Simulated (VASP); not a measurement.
Input of a VASP 6.6.1 run:

INCAR

```
SYSTEM = CdGa2O2
  PREC = Accurate
  ENCUT = 600
  EDIFF = 1E-6
  ISMEAR = 0
  SIGMA = 0.15
  LREAL = .FALSE.
  LASPH = .TRUE.
  NELM = 120
  ALGO = Normal
  ISIF = 2
  LWAVE = .FALSE.
  LCHARG = .FALSE.
  GGA = PE
  NBANDS = 33
  GGA_COMPAT = .FALSE.
```

File KPOINTS:

```
Automatic mesh
0
G
  5 5 5
  0 0 0
```

File POSCAR:

```
CdGa2O2
1.0
   -1.5324222176      1.5324222176      7.5391516152
    1.5324222176     -1.5324222176      7.5391516152
    1.5324222176      1.5324222176     -7.5391516152
Cd Ga O
1 2 2
Direct
    0.0000000000      0.0000000000      0.0000000000
    0.6682694284      0.6682694284      0.0000000000
    0.3317305716      0.3317305716      0.0000000000
    0.1969213389      0.1969213389      0.0000000000
    0.8030786611      0.8030786611      0.0000000000
```

Potentials or basis: VASP PAW PBE potentials, release 64 (Cd, Ga_d, O).

The run is started by

```sh
$ cat potpaw_PBE.64/Cd/POTCAR potpaw_PBE.64/Ga_d/POTCAR potpaw_PBE.64/O/POTCAR > POTCAR
$ mpirun -np 1 vasp_std > vasp.out
```

Predict the largest force.

0.071 eV/Å.

What does it give for the pressure?

0.3 GPa.

Estimate the band gap on the k mesh.

zero (bands 25 and 26 overlap by 1.12 eV).

Stress tensor (GPa, compression positive):
```
0.23 0.00 0.00
0.00 0.23 0.00
0.00 0.00 0.59
```

Caveat: the k points lie up to 0.42 Å⁻¹ apart, too coarse for converged energies and pressures of a metal.

Run time: the PBE single point behind this (5 atoms in its input) took 3.5 min (wall time) on one MPI rank of Intel Xeon 8481C. The host was shared, so the time is rough.
